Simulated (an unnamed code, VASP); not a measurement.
## TiO2 in VASP and in the unnamed code

```
CELL_PARAMETERS angstrom
4.50022 0.00000 0.00000
0.00000 4.50022 0.00000
0.00000 0.00000 2.89860
ATOMIC_POSITIONS crystal
Ti 0.00000 0.00000 0.00000
Ti 0.50000 0.50000 0.50000
O 0.30428 0.30428 0.00000
O 0.19572 0.80428 0.50000
O 0.69572 0.69572 0.00000
O 0.80428 0.19572 0.50000
```

Change from the starting cell: volume scaled by 0.94, ions relaxed.

Alike in both runs: task relaxation of the atoms; functional PBE; k mesh 7 × 7 × 10; occupations fermi-dirac, width 0.02 eV; no spin polarisation.

```csv
,VASP,unnamed code
version,VASP 6.6.1,unnamed code
potentials or method,"VASP PAW PBE potentials, release 64 (Ti_sv, O)","plane-wave PAW, scalar-relativistic"
plane-wave cutoff (eV),520,420
valence electrons in the cell,48,48
```

|  | VASP | unnamed code | unnamed code less VASP |
| --- | --- | --- | --- |
| gap on the k mesh at the Fermi level, each at its own relaxed structure (eV) | 1.91 | 1.95 | +0.037 |

The unnamed code's warnings: stress scf threshold loose.

Run times:

- unnamed code: 15 s of wall time on 1 thread of an Intel Xeon 6975P-C (Granite Rapids), started by `dft run input.yaml --threads 1 --pin off --max-ram 3072MiB --backend cpu --events-out ev --progress --plain --runs-dir out`.

Each time is that of a single run on a shared host, so it is rough. The unnamed code's time covers its whole relaxation, of 4 steps. The unnamed code was a development build. These times show the scale of the cost.
